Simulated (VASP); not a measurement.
The system is LaH.

```xyz
2
Lattice="0.0000 2.9400 2.9400 2.9400 0.0000 2.9400 2.9400 2.9400 0.0000" Properties=species:S:1:pos:R:3 pbc="T T T"
La    0.0000    0.0000    0.0000
H     1.4700    1.4700    1.4700
```

The cell was generated, and may not be a known phase.

```yaml
Program: VASP 6.6.1
Task: relaxation of cell and atoms
Functional: PBE
Potentials_or_basis: VASP PAW PBE potentials, release 64 (La, H)
Cutoff: 500 eV
k_mesh: 6 × 6 × 6
Occupations: gaussian, width 0.2 eV
Spin: no spin polarisation
```

At the start: pressure -5.0 GPa; volume 25.41 Å³/atom.

Where does the relaxation end?

Over 3 steps the energy falls by 65.9 meV/atom and the volume is 21.67 Å³/atom (-14.7 %); space group F-43m (No. 216, to 0.1 Å) before and after.

Step by step:
```
step  energy change (eV)  largest force (eV/Å)  pressure (GPa)  volume (Å³)
   1              0.0000                0.0000           -4.97        50.83
   2             -0.1202                0.0000           -1.69        45.24
   3             -0.1318                0.0000           -0.22        43.33
```

Final structure:
```
La H
1.0
     0.00000    2.78777    2.78777
     2.78777    0.00000    2.78777
     2.78777    2.78777    0.00000
La H
1 1
Direct
  0.00000 0.00000 0.00000
  0.25000 0.25000 0.25000
```

The PBE cell relaxation behind this (2 atoms in its input) took 35 s of wall time on one MPI rank of Intel Xeon 8481C. Command: `mpirun -np 1 vasp_std > vasp.out`. The host was shared, so the time is rough.
